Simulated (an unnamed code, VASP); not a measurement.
Zn: VASP beside the unnamed code

Contents of INCAR:

```
PREC = Accurate ; ENCUT = 600
EDIFF = 1E-7 ; ISMEAR = -1
SIGMA = 0.1 ; LREAL = F
LASPH = T ; NELM = 80
ALGO = Normal ; ISIF = 3
LWAVE = F ; LCHARG = F
GGA = RP ; IBRION = 2
NSW = 80 ; EDIFFG = -0.01
```

The input KPOINTS:

```
Automatic mesh
0
Gamma
  10 10 10
```

File POSCAR:

```
Zn
1.0
    0.0000000000      2.7383746181      2.7383746181
    2.7383746181      0.0000000000      2.7383746181
    2.7383746181      2.7383746181      0.0000000000
Zn
2
Direct
    0.1250000000      0.1250000000      0.1250000000
    0.8750000000      0.8750000000      0.8750000000
```

Input for the unnamed code:

```yaml
crystal:
  lattice:
    - [0.0, 2.7383746181, 2.7383746181]
    - [2.7383746181, 0.0, 2.7383746181]
    - [2.7383746181, 2.7383746181, 0.0]
  atoms:
    - { symbol: Zn, position: [0.125, 0.125, 0.125] }
    - { symbol: Zn, position: [0.875, 0.875, 0.875] }
hamiltonian:
  xc: rpbe
  pseudopotentials:
    kind: paw
    paw:
      Zn: "pseudopotentials/Zn.paw"
basis:
  ecutwfc: 420
  fft_grid_basis: typed
kpoints:
  mp_grid: { grid: [10, 10, 10], shift: [0, 0, 0] }
magnetization:
  spin_polarized: false
scf:
  occupations: { method: fermi_dirac, width: 0.1 }
relax:
  max_steps: 60
  f_tol: 0.01
  cell: {}
```

Alike in both runs: task relaxation of cell and atoms; functional RPBE; k mesh 10 × 10 × 10; occupations fermi-dirac, width 0.1 eV; no spin polarisation.

|  | VASP | unnamed code |
| --- | --- | --- |
| version | VASP 6.6.1 | unnamed code |
| potentials or method | VASP PAW PBE potentials, release 64 (Zn), cutoff 600 eV | plane waves (420 eV) with PAW, scalar-relativistic |
| valence electrons in the cell | 24 | 24 |

The unnamed code gave:

- relaxed volume (Å³/atom): 26.63
- relaxed length of the cell vector where the two differ most in proportion (Å): 4.223

**Question.** Which values does VASP return?

**Answer.** Relaxed volume (Å³/atom): 26.92; relaxed length of the cell vector where the two differ most in proportion (Å): 4.239.

VASP's potentials were made for PBE, not for RPBE.

Noted on VASP's run: the volume moved by over 15 %.

Cost of the runs:

- unnamed code: 10 s of wall time on 2 threads of an Intel Xeon Platinum 8375C (Ice Lake).

Each run was timed once on a shared host, so it is rough. The unnamed code's time covers its whole relaxation, of 8 steps. The unnamed code was a development build.
